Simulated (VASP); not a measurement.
# InAs in VASP: further runs

InAs is run at these levels: PBE, PBE-based screened hybrid, r2SCAN50; tasks: single point.

Program: VASP 6.6.1. These are calculated values, not measurements. Logs are shortened: lines on timing, memory, paths and dates and some standing lists are left out, and cuts for length are marked.

## 1. The cell of the first run

The structure is hexagonal, space group P-6m2 (No. 187). Conventional cell: a = 4.824 Å, b = 4.824 Å, c = 2.968 Å, α = 90.00°, β = 90.00°, γ = 120.00°. In (site symmetry -6m2) has 3 As at 2.79 Å and 2 In at 2.97 Å within 3.7 Å. Within 3.7 Å of As (site symmetry -6m2) lie 3 In at 2.79 Å and 2 As at 2.97 Å.

## 2. Single point, PBE

Input file INCAR:

```
PREC     = Accurate       # precision mode
ENCUT    = 520            # plane-wave cutoff, eV
EDIFF    = 1E-7           # SCF threshold, eV
ISMEAR   = -1             # smearing method
SIGMA    = 0.05           # smearing width, eV
LREAL    = False          # projectors in reciprocal space
LASPH    = True           # aspherical terms in the spheres
NELM     = 80             # most SCF steps
ALGO     = Normal         # electronic algorithm
ISIF     = 2              # what is computed and relaxed
LWAVE    = False          # write WAVECAR
LCHARG   = True           # write CHGCAR
GGA      = PE             # functional
LELF     = True           # ELF
LVHAR    = True         
NBANDS   = 16             # bands
```

Input file KPOINTS:

```
regular mesh
0
Gamma
  7 7 9
```

Input file POSCAR:

```
InAs
1.0
    4.8240125777      0.0000000000      0.0000000000
   -2.4120062889      4.1777207941      0.0000000000
    0.0000000000      0.0000000000      2.9679807687
In As
1 1
Direct
    0.0000000000      0.0000000000      0.0000000000
    0.6666700000      0.3333300000      0.0000000000
```

Potentials or basis: VASP PAW PBE potentials, release 64 (In_d, As).

Started as:

```console
> cat potpaw_PBE.64/In_d/POTCAR potpaw_PBE.64/As/POTCAR > POTCAR
> mpirun -np 1 vasp_std > vasp.out
```

OUTCAR:

```text
PREC = Accurate
   ENCUT = 520
   EDIFF = 1E-7
   ISMEAR = -1
   LREAL = False
   LASPH = True
   NELM = 80
   ISIF = 2
   GGA = PE

 ion  position               nearest neighbor table
   1  0.000  0.000  0.000-   2 2.79   2 2.79   2 2.79
   2  0.667  0.333  0.000-   1 2.79   1 2.79   1 2.79

  LATTYP: Found a hexagonal cell.
 ALAT       =     4.8240125777
 C/A-ratio  =     0.6152514573

  Lattice vectors:

 A1 = (   4.8240125777,   0.0000000000,   0.0000000000)
 A2 = (  -2.4120062889,   4.1777207941,   0.0000000000)
 A3 = (   0.0000000000,   0.0000000000,   2.9679807687)

Analysis of symmetry for initial positions (statically):
=====================================================================
 Subroutine PRICEL returns:
 Original cell was already a primitive cell.

 Routine SETGRP: Setting up the symmetry group for a
 hexagonal supercell.

 Subroutine GETGRP returns: Found  4 space group operations
 (whereof  4 operations were pure point group operations)
 out of a pool of 24 trial point group operations.

The static configuration has the point symmetry C_2v.

Analysis of symmetry for dynamics (positions and initial velocities):
=====================================================================
 Subroutine PRICEL returns:
 Original cell was already a primitive cell.

 Routine SETGRP: Setting up the symmetry group for a
 hexagonal supercell.

 Subroutine GETGRP returns: Found  4 space group operations
 (whereof  4 operations were pure point group operations)
 out of a pool of 24 trial point group operations.

The dynamic configuration has the point symmetry C_2v.

 Subroutine INISYM returns: Found  4 space group operations
 (whereof  4 operations are pure point group operations),
 and found     1 'primitive' translations

----------------------------------------------------------------------------------------

                                     Primitive cell

  volume of cell :      59.8148

  direct lattice vectors                    reciprocal lattice vectors
     4.824012578  0.000000000  0.000000000     0.207296309  0.119682484  0.000000000
    -2.412006289  4.177720794  0.000000000     0.000000000  0.239364967  0.000000000
     0.000000000  0.000000000  2.967980769     0.000000000  0.000000000  0.336929407

  length of vectors
     4.824012578  4.824015482  2.967980769     0.239365111  0.239364967  0.336929407

  position of ions in fractional coordinates (direct lattice)
     0.000000000  0.000000000  0.000000000
     0.666670000  0.333330000  0.000000000

  ion indices of the primitive-cell ions
   primitive index   ion index
                 1           1
                 2           2

----------------------------------------------------------------------------------------

 KPOINTS: regular mesh

Automatic generation of k-mesh.
 Grid dimensions read from file:
 generate k-points for:    7    7    9

 Generating k-lattice:

  Cartesian coordinates                     Fractional coordinates (reciprocal lattice)
     0.029613758  0.017097498  0.000000000     0.142857143  0.000000000  0.000000000
     0.000000000  0.034194995  0.000000000     0.000000000  0.142857143  0.000000000
     0.000000000  0.000000000  0.037436601     0.000000000  0.000000000  0.111111111

  Length of vectors
     0.034195016  0.034194995  0.037436601

  Shift w.r.t. Gamma in fractional coordinates (k-lattice)
     0.000000000  0.000000000  0.000000000

 Subroutine IBZKPT returns following result:
 ===========================================

 Found     80 irreducible k-points:

 Following reciprocal coordinates:
            Coordinates               Weight
  0.000000  0.000000  0.000000      1.000000
  0.142857  0.000000  0.000000      4.000000
 -0.142857  0.142857  0.000000      2.000000
  0.285714  0.000000  0.000000      4.000000
 -0.285714  0.285714  0.000000      2.000000
  0.428571 -0.000000  0.000000      4.000000
[... 16 lines left out ...]
 -0.428571  0.428571  0.111111      4.000000
  0.142857  0.142857  0.111111      4.000000
 [... further k-points ...]
   k-points           NKPTS =     80   k-points in BZ     NKDIM =     80   number of bands    NBANDS=     16
   number of dos      NEDOS =    301   number of ions     NIONS =      2
   total plane-waves  NPLWV =  31104
   dimension x,y,z NGX =    36 NGY =   36 NGZ =   24
   dimension x,y,z NGXF=    72 NGYF=   72 NGZF=   48
   ions per type =               1   1
   NGX,Y,Z   is equivalent  to a cutoff of  12.41, 12.41, 13.44 a.u.
   NGXF,Y,Z  is equivalent  to a cutoff of  24.81, 24.81, 26.89 a.u.
 SYSTEM =  unknown system
   PREC   = accura    normal or accurate (medium, high low for compatibility)
   ISTART =      0    job   : 0-new  1-cont  2-samecut
   ICHARG =      2    charge: 1-file 2-atom 10-const
   ISPIN  =      1    spin polarized calculation?
   LNONCOLLINEAR =      F non collinear calculations
   LSORBIT =      F    spin-orbit coupling
   LASPH  =      T    aspherical Exc in radial PAW
   ENCUT  =  520.0 eV  38.22 Ry    6.18 a.u.   8.97  8.97  5.52*2*pi/ulx,y,z
   NELM   =     80;   NELMIN=  2; NELMDL= -5     # of ELM steps
   EDIFF  = 0.1E-06   stopping-criterion for ELM
   LREAL  =      F    real-space projection
   EDIFFG = 0.1E-05   stopping-criterion for IOM
   NSW    =      0    number of steps for IOM
   IBRION =     -1    ionic relax: 0-MD 1-quasi-New 2-CG
   NFREE  =      0    steps in history (QN), initial steepest desc. (CG)
   ISIF   =      2    stress and relaxation
   ISYM   =      2    0-nonsym 1-usesym 2-fastsym
   POTIM  = 0.5000    time-step for ionic-motion
   TEBEG  =    0.0;   TEEND  =   0.0 temperature during run
   PSTRESS=    0.0 pullay stress
   NELECT =      18.0000    total number of electrons
   NUPDOWN=      -1.0000    fix difference up-down
   EMIN   =  10.00;   EMAX   =-10.00  energy-range for DOS
   EFERMI =   0.00;   METHOD = LEGACY
   ISMEAR =    -1;   SIGMA  =   0.05  broadening in eV -4-tet -1-fermi 0-gaus
   EFERMI_NEDOS =   21; number of points for ismear=-14 and -15
   IALGO  =     38    algorithm
   IMIX   =      4    mixing-type and parameters
     AMIX     =   0.40;   BMIX     =  1.00
     AMIX_MAG =   1.60;   BMIX_MAG =  1.00
  volume/ion in A,a.u.               =      29.91       201.83
  Fermi-wavevector in a.u.,A,eV,Ry     =   1.097057  2.073138 16.375087  1.203535
  Thomas-Fermi vector in A             =   2.233411
   LORBIT       =      0    0 simple, 1 ext, 2 COOP (PROOUT), +10 PAW based schemes
   GGA     = PE    functional components
   LHFCALC =     F    Hartree Fock is set to
   AEXX    =    0.0000 exact exchange contribution
   IVDW    =     0    specifies the selected vdW correction
   LEPSILON=     F    determine dielectric tensor
   LRPA    =     F    only Hartree local field effects (RPA)
 non-spin polarized calculation
  energy-cutoff  :      520.00
  volume of cell :       59.81
 maximum number of plane-waves:      1631
   NGX = 17   NGY = 17   NGZ = 11

 number of electron      17.9999999 magnetization

 Free energy of the ion-electron system (eV)
  ---------------------------------------------------
  ext. energy  EPLUGINS =         0.00000000
  ---------------------------------------------------
  free energy    TOTEN  =        -6.89235462 eV

  energy without entropy =       -6.87799511  energy(sigma->0) =       -6.88517487

 E-fermi :   4.0680     XC(G=0):  -8.8235

 val. band max:        4.0425881575   @ k =   0.4286   0.4286   0.0000
 cond. band min:       4.1233898163   @ k =  -0.2857   0.2857   0.4444
 fundamental gap:      0.0808016588
 Fermi energy:         4.0680304750

 k-point     1 :       0.0000    0.0000    0.0000
  band No.  band energies     occupation
      1     -10.7979      2.00000
      2     -10.3664      2.00000
      3     -10.3664      2.00000
      4     -10.1634      2.00000
      5     -10.1634      2.00000
      6      -7.8382      2.00000
[... 8 lines left out ...]
     15      16.1852      0.00000
     16      18.0254      0.00000

 k-point     2 :       0.1429    0.0000    0.0000
  band No.  band energies     occupation
      1     -10.7934      2.00000
      2     -10.3792      2.00000
      3     -10.3612      2.00000
      4     -10.1640      2.00000
      5     -10.1635      2.00000
      6      -7.7346      2.00000
[... 8 lines left out ...]
     15      15.8140      0.00000
     16      16.7327      0.00000

 k-point     3 :      -0.1429    0.1429    0.0000
  band No.  band energies     occupation
      1     -10.7934      2.00000
      2     -10.3792      2.00000
      3     -10.3612      2.00000
      4     -10.1640      2.00000
      5     -10.1635      2.00000
      6      -7.7346      2.00000
[... 8 lines left out ...]
     15      15.8140      0.00000
     16      16.7326      0.00000

 k-point     4 :       0.2857    0.0000    0.0000
  band No.  band energies     occupation
      1     -10.7829      2.00000
      2     -10.4075      2.00000
      3     -10.3492      2.00000
      4     -10.1652      2.00000
      5     -10.1637      2.00000
      6      -7.4739      2.00000
[... 8 lines left out ...]
     15      14.6851      0.00000
     16      15.1604      0.00000

 k-point     5 :      -0.2857    0.2857    0.0000
  band No.  band energies     occupation
      1     -10.7829      2.00000
      2     -10.4075      2.00000
      3     -10.3492      2.00000
      4     -10.1652      2.00000
      5     -10.1637      2.00000
      6      -7.4739      2.00000
[... 8 lines left out ...]
     15      14.6850      0.00000
     16      15.1837      0.00000

 k-point     6 :       0.4286   -0.0000    0.0000
  band No.  band energies     occupation
      1     -10.7742      2.00000
      2     -10.4298      2.00000
      3     -10.3396      2.00000
      4     -10.1662      2.00000
      5     -10.1639      2.00000
      6      -7.2245      2.00000
[... 8 lines left out ...]
     15      13.8628      0.00000
     16      14.7055      0.00000
[... 267 lines left out ...]
 k-point    21 :      -0.2857    0.2857    0.1111
  band No.  band energies     occupation
      1     -10.7013      2.00000
      2     -10.3983      2.00000
      3     -10.3443      2.00000
      4     -10.2029      2.00000
      5     -10.2005      2.00000
      6      -7.2990      2.00000
[... 8 lines left out ...]
     15      15.0642      0.00000
     16      15.1392      0.00000

 k-point    22 :       0.4286   -0.0000    0.1111
  band No.  band energies     occupation
      1     -10.6914      2.00000
      2     -10.4193      2.00000
      3     -10.3349      2.00000
      4     -10.2044      2.00000
      5     -10.2007      2.00000
      6      -7.0557      2.00000
[... 8 lines left out ...]
     15      13.4170      0.00000
     16      15.4942      0.00000

 k-point    23 :      -0.4286    0.4286    0.1111
  band No.  band energies     occupation
      1     -10.6914      2.00000
      2     -10.4193      2.00000
      3     -10.3349      2.00000
      4     -10.2044      2.00000
      5     -10.2007      2.00000
      6      -7.0557      2.00000
[... 8 lines left out ...]
     15      13.4170      0.00000
     16      15.4942      0.00000

 k-point    24 :       0.1429    0.1429    0.1111
  band No.  band energies     occupation
      1     -10.7046      2.00000
      2     -10.3908      2.00000
      3     -10.3479      2.00000
      4     -10.2023      2.00000
      5     -10.2005      2.00000
      6      -7.3744      2.00000
[... 8 lines left out ...]
     15      15.0750      0.00000
     16      15.4916      0.00000

 [... further k-points ...]
[... 5 lines left out ...]
  --------------------------------------------------------------------------------------
  -------------------------------------------------------------------------------------
  Total       -0.3238550     -0.3240404     -0.0333116     -0.0001601      0.0000000      0.0000000
  in kB       -8.6746569     -8.6796221     -0.8922704     -0.0042879      0.0000000      0.0000000
  external PRESSURE =      -6.0821831 kB  Pullay stress =       0.0000000 kB

 VOLUME and BASIS-vectors are now :
 -----------------------------------------------------------------------------
  energy-cutoff  :      520.00
  volume of cell :       59.81
      direct lattice vectors                 reciprocal lattice vectors
     4.824012578  0.000000000  0.000000000     0.207296309  0.119682484  0.000000000
    -2.412006289  4.177720794  0.000000000     0.000000000  0.239364967  0.000000000
     0.000000000  0.000000000  2.967980769     0.000000000  0.000000000  0.336929407

 POSITION                                       TOTAL-FORCE (eV/Angst)
 -----------------------------------------------------------------------------------
      0.00000      0.00000      0.00000         0.000119     -0.000069      0.000000
      2.41203      1.39256      0.00000        -0.000119      0.000069      0.000000
 -----------------------------------------------------------------------------------
    total drift:                               -0.000016     -0.000025     -0.000000

  FREE ENERGIE OF THE ION-ELECTRON SYSTEM (eV)
  ---------------------------------------------------
  free  energy   TOTEN  =        -6.8923546234 eV

  energy  without entropy=       -6.8779951127  energy(sigma->0) =       -6.88517487
```

Run time: 34 s. Hardware: 1 thread of AMD EPYC 9R45 (Zen 5), shared host; peak memory 0.2 GiB.

Results:

* Free energy: -6.8924 eV
* Pressure: -0.6 GPa
* Band gap on the k mesh: zero (band 9 reaches 5.22 eV, above the bottom of band 10 at 3.10 eV)

Stress tensor (GPa, compression positive):
```
-0.87  0.00  0.00
 0.00 -0.87  0.00
 0.00  0.00 -0.09
```

Caveat: spin-orbit coupling is left out, which moves the levels of the heavy elements.

## 3. Single point, PBE-based screened hybrid

This run uses another cell than the first one, of 28.21 Å³/atom, 0.943 times its volume.

Input file POSCAR:

```
InAs
1.0
    4.7312200000      0.0000000000      0.0000000000
   -2.3656100000      4.0973600000      0.0000000000
    0.0000000000      0.0000000000      2.9108900000
In As
1 1
Direct
    0.0000000000      0.0000000000      0.0000000000
    0.6666700000      0.3333300000      0.0000000000
```

Input file INCAR.step1:

```
SYSTEM = InAs
PREC = Accurate
ENCUT = 520
EDIFF = 1E-5
ISMEAR = -1
SIGMA = 0.05
LREAL = .False.
LASPH = .True.
NELM = 100
ALGO = Normal
ISIF = 2
LWAVE = .True.
NBANDS = 16
GGA = PE
```

Input file INCAR.step2:

```
SYSTEM = InAs
PREC = Accurate
ENCUT = 520
EDIFF = 1E-6
ISMEAR = -1
SIGMA = 0.05
LREAL = .False.
LASPH = .True.
NELM = 100
ALGO = Normal
ISIF = 2
LWAVE = .False.
LCHARG = .True.
GGA = PE
LHFCALC = .True.
AEXX = 0.25
HFSCREEN = 0.3
PRECFOCK = Normal
LELF = .True.
LVHAR = .True.
NBANDS = 16
ISTART = 1
```

Input file KPOINTS:

```
Automatic mesh
0
Gamma
  4 4 5
  0 0 0
```

Potentials or basis: VASP PAW PBE potentials, release 64 (In_d, As).

Started as:

```console
> cat potpaw_PBE.64/In_d/POTCAR potpaw_PBE.64/As/POTCAR > POTCAR
> cp INCAR.step1 INCAR
> mpirun -np 1 vasp_std > vasp.out
> cp INCAR.step2 INCAR
> mpirun -np 1 vasp_std > vasp.out
```

OUTCAR:

```text
SYSTEM = InAs
   PREC = Accurate
   ENCUT = 520
   EDIFF = 1E-6
   ISMEAR = -1
   LREAL = .False.
   LASPH = .True.
   NELM = 100
   ISIF = 2
   GGA = PE
   LHFCALC = .True.
   AEXX = 0.25
   HFSCREEN = 0.3
   PRECFOCK = Normal
   ISTART = 1

 ion  position               nearest neighbor table
   1  0.000  0.000  0.000-   2 2.73   2 2.73   2 2.73
   2  0.667  0.333  0.000-   1 2.73   1 2.73   1 2.73

  LATTYP: Found a hexagonal cell.
 ALAT       =     4.7312200000
[... 590 lines left out ...]

------------------------ aborting loop because EDIFF is reached ----------------------------------------

  FORCE on cell =-STRESS in cart. coord.  units (eV):
  Direction    XX          YY          ZZ          XY          YZ          ZX
  --------------------------------------------------------------------------------------
  -------------------------------------------------------------------------------------
  Total        0.7321496      0.7319664     -1.0282672     -0.0001597      0.0000000      0.0000000
  in kB       20.7877439     20.7825428    -29.1953380     -0.0045331      0.0000000      0.0000000
  external PRESSURE =       4.1249829 kB  Pullay stress =       0.0000000 kB

 VOLUME and BASIS-vectors are now :
 -----------------------------------------------------------------------------
  energy-cutoff  :      520.00
  volume of cell :       56.43
      direct lattice vectors                 reciprocal lattice vectors
     4.731220000  0.000000000  0.000000000     0.211361974  0.122029795  0.000000000
    -2.365610000  4.097360000  0.000000000     0.000000000  0.244059590  0.000000000
     0.000000000  0.000000000  2.910890000     0.000000000  0.000000000  0.343537544

 POSITION                                       TOTAL-FORCE (eV/Angst)
 -----------------------------------------------------------------------------------
      0.00000      0.00000      0.00000         0.000155     -0.000090      0.000000
      2.36563      1.36577      0.00000        -0.000155      0.000090      0.000000
 -----------------------------------------------------------------------------------
    total drift:                               -0.000009     -0.000019     -0.000001

  FREE ENERGIE OF THE ION-ELECTRON SYSTEM (eV)
  ---------------------------------------------------
  free  energy   TOTEN  =        -7.7513386794 eV

  energy  without entropy=       -7.7414371559  energy(sigma->0) =       -7.74638792
```

It took 11 min on 1 thread of Intel Xeon 6975P-C (Granite Rapids), shared host; peak memory 0.3 GiB.

What came out:

```
Free energy            : -7.7513 eV
Pressure               : 0.4 GPa
Band gap on the k mesh : zero (band 9 reaches 5.24 eV, above the bottom of band 10 at 3.56 eV)
```

Caveat: the k points lie up to 0.43 Å⁻¹ apart; the PAW data sets were made with another functional, which shifts forces and pressure a little; spin-orbit coupling is left out, which moves the levels of the heavy elements.

(Part 1 of 2 ends here.)
